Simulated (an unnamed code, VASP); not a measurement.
NaGa3 in VASP and in the unnamed code

```
Na Ga
1.0
     4.24562    0.00090    0.02346
     0.00090    4.26834   -0.06363
     0.02346   -0.06363    4.29950
Na Ga
1 3
Direct
  0.00165 0.00216 0.99967
  0.99690 0.50023 0.51002
  0.50138 0.00474 0.50688
  0.49162 0.49504 0.99877
```

Alike in both runs: task single point; functional LDA; k mesh 4 × 4 × 4; no spin polarisation.

```csv
,VASP,unnamed code
version,VASP 6.6.1,unnamed code
potentials or method,"VASP PAW LDA potentials, release 64 (Na_pv, Ga_d), cutoff 520 eV","plane waves, PAW"
occupations,"methfessel-paxton of order 1, width 0.1 eV",cold
valence electrons in the cell,46,48
```

The unnamed code gave:

```
pressure (GPa)                                                : -2.6
traceless stress, the component that is largest in VASP (GPa) : 0.93
rms of the force components (eV/Å)                            : 0.082
```

Q: Which values does VASP return?

A: Pressure (GPa): -2.5; traceless stress, the component that is largest in VASP (GPa): 0.95; rms of the force components (eV/Å): 0.083.

LDA's correlation is that of Perdew and Zunger in VASP and of Perdew and Wang (1992) in the unnamed code. Atom by atom the forces differ by 0.001 eV/Å (rms over components). VASP's potentials hold 46 valence electrons a cell and the unnamed code's 48, so a difference there can come from the potentials and not from the codes. The unnamed code's warnings: stress scf threshold loose.

The k mesh is coarse, so the values compare programs but aren't converged.
